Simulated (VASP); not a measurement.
# ZnO (P6_3mc) in VASP: single point with HSE06

Aim: the single point of ZnO with HSE06.

Everything below comes from runs of VASP 6.6.1. Logs are shortened: lines on timing, memory, paths and dates and some standing lists are left out, and cuts for length are marked.

## (1) The cell of the first run

Symmetry: P6_3mc, No. 186, hexagonal system. The conventional cell has a = 3.235 Å, b = 3.235 Å, c = 5.419 Å, α = 90.00°, β = 90.00°, γ = 120.00°. Zn (site symmetry 3m) has 4 O at 1.99 to 2.01 Å within 2.6 Å. Within 2.6 Å of O (site symmetry 3m) lie 4 Zn at 1.99 to 2.01 Å.

## (2) Single point, HSE06 (uniaxial z strain +4.0%)

POSCAR reads:

```
ZnO
1.0
    3.2353408669      0.0000000000      0.0000000000
   -1.6176704335      2.8018873806      0.0000000000
    0.0000000000      0.0000000000      5.4193899048
Zn O
2 2
Direct
    0.3333333333      0.6666666667      0.0019998593
    0.6666666667      0.3333333333      0.5019998593
    0.3333333333      0.6666666667      0.3730001407
    0.6666666667      0.3333333333      0.8730001407
```

INCAR.step1 reads:

```
SYSTEM = ZnO
PREC     = Accurate       ! precision mode
ENCUT    = 520            ! plane-wave cutoff, eV
EDIFF    = 1E-5           ! SCF threshold, eV
ISMEAR   = 0              ! smearing method
SIGMA    = 0.01           ! smearing width, eV
LREAL    = .False.        ! projectors in reciprocal space
LASPH    = .True.         ! aspherical terms in the spheres
NELM     = 80             ! most SCF steps
ALGO     = Normal         ! electronic algorithm
ISIF     = 2              ! what is computed and relaxed
LWAVE    = .True.         ! write WAVECAR
LCHARG   = .False.        ! write CHGCAR
NBANDS   = 26             ! bands
GGA      = PE             ! functional
KPAR     = 2
```

INCAR.step2 reads:

```
SYSTEM = ZnO
PREC     = Accurate       ! precision mode
ENCUT    = 520            ! plane-wave cutoff, eV
EDIFF    = 1E-7           ! SCF threshold, eV
ISMEAR   = 0              ! smearing method
SIGMA    = 0.01           ! smearing width, eV
LREAL    = .False.        ! projectors in reciprocal space
LASPH    = .True.         ! aspherical terms in the spheres
NELM     = 80             ! most SCF steps
ALGO     = Normal         ! electronic algorithm
ISIF     = 2              ! what is computed and relaxed
LWAVE    = .False.        ! write WAVECAR
LCHARG   = .False.        ! write CHGCAR
GGA      = PE             ! functional
LHFCALC  = .True.         ! exact exchange
HFSCREEN = 0.2079         ! screening, 1/A
PRECFOCK = Normal       
NBANDS   = 26             ! bands
ISTART   = 1            
KPAR     = 2
```

KPOINTS reads:

```
Automatic mesh
0
Gamma
  6 6 4
  0 0 0
```

Potentials or basis: VASP PAW PBE potentials, release 64 (Zn, O).

Command:

```sh
cat potpaw_PBE.64/Zn/POTCAR potpaw_PBE.64/O/POTCAR > POTCAR
cp INCAR.step1 INCAR
mpirun -np 2 vasp_std > vasp.out
cp INCAR.step2 INCAR
mpirun -np 2 vasp_std > vasp.out
```

OUTCAR:

```text
SYSTEM = ZnO
   PREC = Accurate
   ENCUT = 520
   EDIFF = 1E-7
   ISMEAR = 0
   LREAL = .False.
   LASPH = .True.
   NELM = 80
   ISIF = 2
   GGA = PE
   LHFCALC = .True.
   HFSCREEN = 0.2079
   PRECFOCK = Normal
   ISTART = 1

 ion  position               nearest neighbor table
   1  0.333  0.667  0.002-   4 1.99   4 1.99   4 1.99   3 2.01
   2  0.667  0.333  0.502-   3 1.99   3 1.99   3 1.99   4 2.01
   3  0.333  0.667  0.373-   2 1.99   2 1.99   2 1.99   1 2.01
   4  0.667  0.333  0.873-   1 1.99   1 1.99   1 1.99   2 2.01

  LATTYP: Found a hexagonal cell.
 ALAT       =     3.2353408669
 C/A-ratio  =     1.6750599482

  Lattice vectors:

 A1 = (   3.2353408669,   0.0000000000,   0.0000000000)
 A2 = (  -1.6176704335,   2.8018873806,   0.0000000000)
 A3 = (   0.0000000000,   0.0000000000,   5.4193899048)

Analysis of symmetry for initial positions (statically):
=====================================================================
 Subroutine PRICEL returns:
 Original cell was already a primitive cell.

 Routine SETGRP: Setting up the symmetry group for a
 hexagonal supercell.

 Subroutine GETGRP returns: Found 12 space group operations
 (whereof  6 operations were pure point group operations)
 out of a pool of 24 trial point group operations.

The static configuration has the point symmetry C_3v.
 The point group associated with its full space group is C_6v.

Analysis of symmetry for dynamics (positions and initial velocities):
=====================================================================
 Subroutine PRICEL returns:
 Original cell was already a primitive cell.

 Routine SETGRP: Setting up the symmetry group for a
 hexagonal supercell.

 Subroutine GETGRP returns: Found 12 space group operations
 (whereof  6 operations were pure point group operations)
 out of a pool of 24 trial point group operations.

The dynamic configuration has the point symmetry C_3v.
 The point group associated with its full space group is C_6v.

 Subroutine INISYM returns: Found 12 space group operations
 (whereof  6 operations are pure point group operations),
 and found     1 'primitive' translations

----------------------------------------------------------------------------------------

                                     Primitive cell

  volume of cell :      49.1271

  direct lattice vectors                    reciprocal lattice vectors
     3.235340867  0.000000000  0.000000000     0.309086443  0.178451141  0.000000000
    -1.617670434  2.801887381  0.000000000     0.000000000  0.356902282  0.000000000
     0.000000000  0.000000000  5.419389905     0.000000000  0.000000000  0.184522616

  length of vectors
     3.235340867  3.235340867  5.419389905     0.356902282  0.356902282  0.184522616

  position of ions in fractional coordinates (direct lattice)
     0.333333333  0.666666667  0.001999859
     0.666666667  0.333333333  0.501999859
     0.333333333  0.666666667  0.373000141
     0.666666667  0.333333333  0.873000141

  ion indices of the primitive-cell ions
   primitive index   ion index
                 1           1
                 2           2
                 3           3
                 4           4

----------------------------------------------------------------------------------------

 KPOINTS: Automatic mesh

Automatic generation of k-mesh.
 Grid dimensions read from file:
 generate k-points for:    6    6    4

 Generating k-lattice:

  Cartesian coordinates                     Fractional coordinates (reciprocal lattice)
     0.051514407  0.029741857  0.000000000     0.166666667 -0.000000000  0.000000000
     0.000000000  0.059483714  0.000000000     0.000000000  0.166666667  0.000000000
     0.000000000  0.000000000  0.046130654     0.000000000  0.000000000  0.250000000

  Length of vectors
     0.059483714  0.059483714  0.046130654

  Shift w.r.t. Gamma in fractional coordinates (k-lattice)
     0.000000000  0.000000000  0.000000000

 Subroutine IBZKPT returns following result:
 ===========================================

 Found     21 irreducible k-points:

 Following reciprocal coordinates:
            Coordinates               Weight
  0.000000  0.000000  0.000000      1.000000
  0.166667  0.000000  0.000000      6.000000
  0.333333  0.000000  0.000000      6.000000
  0.500000  0.000000  0.000000      3.000000
  0.166667  0.166667  0.000000      6.000000
  0.333333  0.166667  0.000000     12.000000
[... 13 lines left out ...]
  0.333333  0.166667  0.500000     12.000000
  0.333333  0.333333  0.500000      2.000000
   k-points           NKPTS =     21   k-points in BZ     NKDIM =    144   number of bands    NBANDS=     26
   number of dos      NEDOS =    301   number of ions     NIONS =      4
   total plane-waves  NPLWV =  23040
   dimension x,y,z NGX =    24 NGY =   24 NGZ =   40
   dimension x,y,z NGXF=    48 NGYF=   48 NGZF=   80
   ions per type =               2   2
   NGX,Y,Z   is equivalent  to a cutoff of  12.33, 12.33, 12.27 a.u.
   NGXF,Y,Z  is equivalent  to a cutoff of  24.66, 24.66, 24.54 a.u.
 SYSTEM =  ZnO
   PREC   = accura    normal or accurate (medium, high low for compatibility)
   ISTART =      1    job   : 0-new  1-cont  2-samecut
   ICHARG =      0    charge: 1-file 2-atom 10-const
   ISPIN  =      1    spin polarized calculation?
   LNONCOLLINEAR =      F non collinear calculations
   LSORBIT =      F    spin-orbit coupling
   LASPH  =      T    aspherical Exc in radial PAW
   ENCUT  =  520.0 eV  38.22 Ry    6.18 a.u.   6.02  6.02 10.08*2*pi/ulx,y,z
   NELM   =     80;   NELMIN=  2; NELMDL=  0     # of ELM steps
   EDIFF  = 0.1E-06   stopping-criterion for ELM
   LREAL  =      F    real-space projection
   EDIFFG = 0.1E-05   stopping-criterion for IOM
   NSW    =      0    number of steps for IOM
   IBRION =     -1    ionic relax: 0-MD 1-quasi-New 2-CG
   NFREE  =      0    steps in history (QN), initial steepest desc. (CG)
   ISIF   =      2    stress and relaxation
   ISYM   =      3    0-nonsym 1-usesym 2-fastsym
   POTIM  = 0.5000    time-step for ionic-motion
   TEBEG  =    0.0;   TEEND  =   0.0 temperature during run
   PSTRESS=    0.0 pullay stress
   NELECT =      36.0000    total number of electrons
   NUPDOWN=      -1.0000    fix difference up-down
   EMIN   =  10.00;   EMAX   =-10.00  energy-range for DOS
   EFERMI =   0.00;   METHOD = LEGACY
   ISMEAR =     0;   SIGMA  =   0.01  broadening in eV -4-tet -1-fermi 0-gaus
   EFERMI_NEDOS =   21; number of points for ismear=-14 and -15
   IALGO  =     38    algorithm
   IMIX   =      1    mixing-type and parameters
     AMIX     =   0.40;   BMIX     =  1.00
     AMIX_MAG =   1.60;   BMIX_MAG =  1.00
  volume/ion in A,a.u.               =      12.28        82.88
  Fermi-wavevector in a.u.,A,eV,Ry     =   1.475940  2.789122 29.638906  2.178398
  Thomas-Fermi vector in A             =   2.590528
   LORBIT       =      0    0 simple, 1 ext, 2 COOP (PROOUT), +10 PAW based schemes
   GGA     = PE    functional components
   LHFCALC =     T    Hartree Fock is set to
   PRECFOCK=normal    Normal, Fast or Accurate (Low or Medium for compatibility)
   ENCUT4O =  -1.0   cutoff for four orbital integrals eV
   NKREDX  =     1    reduce k-point grid by
   NKREDY  =     1    reduce k-point grid by
   NKREDZ  =     1    reduce k-point grid by
   AEXX    =    0.2500 exact exchange contribution
   HFSCREEN=    0.2079 screening length (either q_TF or 0.3 A-1)
   HFSCREENC=   0.2079 screening length for correlation (either q_TF or 0.3 A-1)
   ENCUTFOCK=  -1.0 apply spherical cutoff to Coloumb kernel
   IVDW    =     0    specifies the selected vdW correction
   LEPSILON=     F    determine dielectric tensor
   LRPA    =     F    only Hartree local field effects (RPA)
 non-spin polarized calculation
 Gauss-broadening in eV      SIGMA  =   0.01
  energy-cutoff  :      520.00
  volume of cell :       49.13
 maximum number of plane-waves:      1350
  NGX = 20; NGY = 20; NGZ = 32

 number of electron      36.0000043 magnetization

 Free energy of the ion-electron system (eV)
  ---------------------------------------------------
  ext. energy  EPLUGINS =         0.00000000
  ---------------------------------------------------
  free energy    TOTEN  =       -22.68686593 eV

  energy without entropy =      -22.68686593  energy(sigma->0) =      -22.68686593

 E-fermi :  -0.2065     XC(G=0):  -8.7912

 val. band max:       -0.2861546406   @ k =   0.0000   0.0000   0.0000
 cond. band min:       2.0449148285   @ k =   0.0000   0.0000   0.0000
 fundamental gap:      2.3310694691
 Fermi energy:        -0.2065249903

 k-point     1 :       0.0000    0.0000    0.0000
  band No.  band energies     occupation
      1     -19.5544      2.00000
      2     -18.9071      2.00000
      3      -6.8790      2.00000
      4      -6.8222      2.00000
      5      -6.8222      2.00000
      6      -6.6331      2.00000
[... 18 lines left out ...]
     25      16.1847      0.00000
     26      16.1847      0.00000

 k-point     2 :       0.1667    0.0000    0.0000
  band No.  band energies     occupation
      1     -19.4067      2.00000
      2     -18.8363      2.00000
      3      -6.8861      2.00000
      4      -6.7974      2.00000
      5      -6.7494      2.00000
      6      -6.6088      2.00000
[... 18 lines left out ...]
     25      15.4838      0.00000
     26      16.2529      0.00000

 k-point     3 :       0.3333    0.0000    0.0000
  band No.  band energies     occupation
      1     -19.0783      2.00000
      2     -18.7113      2.00000
      3      -6.9274      2.00000
      4      -6.7026      2.00000
      5      -6.6425      2.00000
      6      -6.3642      2.00000
[... 18 lines left out ...]
     25      15.0443      0.00000
     26      16.0502      0.00000

 k-point     4 :       0.5000    0.0000    0.0000
  band No.  band energies     occupation
      1     -18.8754      2.00000
      2     -18.6794      2.00000
      3      -6.8972      2.00000
      4      -6.6138      2.00000
      5      -6.5399      2.00000
      6      -6.3108      2.00000
[... 18 lines left out ...]
     25      14.6974      0.00000
     26      16.2541      0.00000
[... 409 lines left out ...]
      1     -18.9525      2.00000
      2     -18.9525      2.00000
      3      -6.8832      2.00000
      4      -6.8832      2.00000
      5      -6.5780      2.00000
      6      -6.5780      2.00000
[... 18 lines left out ...]
     25      15.1349      0.00000
     26      15.1349      0.00000

 k-point    20 :       0.3333    0.1667    0.5000
  band No.  band energies     occupation
      1     -18.7737      2.00000
      2     -18.7737      2.00000
      3      -6.8122      2.00000
      4      -6.8122      2.00000
      5      -6.4459      2.00000
      6      -6.4459      2.00000
[... 18 lines left out ...]
     25      15.7916      0.00000
     26      15.7916      0.00000

 k-point    21 :       0.3333    0.3333    0.5000
  band No.  band energies     occupation
      1     -18.7149      2.00000
      2     -18.7149      2.00000
      3      -6.6220      2.00000
      4      -6.6220      2.00000
      5      -6.5794      2.00000
      6      -6.5794      2.00000
[... 18 lines left out ...]
     25      16.9338      0.00000
     26      16.9338      0.00000

------------------------ aborting loop because EDIFF is reached ----------------------------------------

  FORCE on cell =-STRESS in cart. coord.  units (eV):
  Direction    XX          YY          ZZ          XY          YZ          ZX
  --------------------------------------------------------------------------------------
  -------------------------------------------------------------------------------------
  Total       -0.3145310     -0.3145310     -1.9499154      0.0000000      0.0000000     -0.0000000
  in kB      -10.2577678    -10.2577678    -63.5924021      0.0000000      0.0000000     -0.0000000
  external PRESSURE =     -28.0359792 kB  Pullay stress =       0.0000000 kB

 VOLUME and BASIS-vectors are now :
 -----------------------------------------------------------------------------
  energy-cutoff  :      520.00
  volume of cell :       49.13
      direct lattice vectors                 reciprocal lattice vectors
     3.235340867  0.000000000  0.000000000     0.309086443  0.178451141  0.000000000
    -1.617670434  2.801887381  0.000000000     0.000000000  0.356902282  0.000000000
     0.000000000  0.000000000  5.419389905     0.000000000  0.000000000  0.184522616

 POSITION                                       TOTAL-FORCE (eV/Angst)
 -----------------------------------------------------------------------------------
     -0.00000      1.86792      0.01084         0.000000      0.000000     -0.006947
      1.61767      0.93396      2.72053        -0.000000     -0.000000     -0.006947
     -0.00000      1.86792      2.02143        -0.000000     -0.000000      0.006947
      1.61767      0.93396      4.73113         0.000000      0.000000      0.006947
 -----------------------------------------------------------------------------------
    total drift:                                0.000000      0.000000      0.000551

  FREE ENERGIE OF THE ION-ELECTRON SYSTEM (eV)
  ---------------------------------------------------
  free  energy   TOTEN  =       -22.6868659340 eV

  energy  without entropy=      -22.6868659340  energy(sigma->0) =      -22.68686593
```

Run time: 82 min. Hardware: 2 MPI ranks of Intel Xeon Platinum 8488C (Sapphire Rapids), shared host; peak memory 0.29 GiB.

Results:

```
Free energy            : -22.6869 eV
Pressure               : -2.8 GPa
Largest force          : 0.007 eV/Å
Band gap on the k mesh : 2.33 eV
```

Forces on the atoms (eV/Å):
```
Zn   0.000  0.000 -0.007
Zn   0.000  0.000 -0.007
O    0.000  0.000  0.007
O    0.000  0.000  0.007
```

Stress tensor (GPa, compression positive):
```
-1.03  0.00  0.00
 0.00 -1.03  0.00
 0.00  0.00 -6.36
```

Caveat: the cell differs from its parent crystal (uniaxial z strain +4.0%); the stress differs along the axes, from -6 to -1 GPa; the PAW data sets were made with another functional, which shifts forces and pressure a little.
